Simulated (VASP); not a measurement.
Input of a VASP 6.6.1 run:

INCAR

```
PREC = Accurate
ENCUT = 520
EDIFF = 1E-6
ISMEAR = -1
SIGMA = 0.1
LREAL = False
LASPH = True
NELM = 100
ALGO = Normal
ISIF = 2
LWAVE = False
LCHARG = False
GGA = RE
NBANDS = 10
```

File KPOINTS:

```
Automatic mesh
0
Gamma
  13 13 13
```

Contents of POSCAR:

```
Rb
1.0
   -2.7966419273      2.7966419273      2.7966419273
    2.7966419273     -2.7966419273      2.7966419273
    2.7966419273      2.7966419273     -2.7966419273
Rb
1
Direct
    0.0000000000      0.0000000000      0.0000000000
```

Potentials or basis: VASP PAW PBE potentials, release 64 (Rb_sv).

The run is started by

```sh
$ cat potpaw_PBE.64/Rb_sv/POTCAR > POTCAR
$ mpirun -np 1 vasp_std > vasp.out
```

Question: Estimate the band gap on the k mesh.

Answer: Zero (an odd number of electrons rules out a gap without spin polarisation).

Question: What does it give for the pressure?

Answer: 0.4 GPa.

Caveat: the PAW data sets were made with another functional, which shifts forces and pressure a little.

Timing: the revPBE single point behind this needed 28 s of wall time on one MPI rank of Intel Xeon 8481C. The host was shared with other jobs.
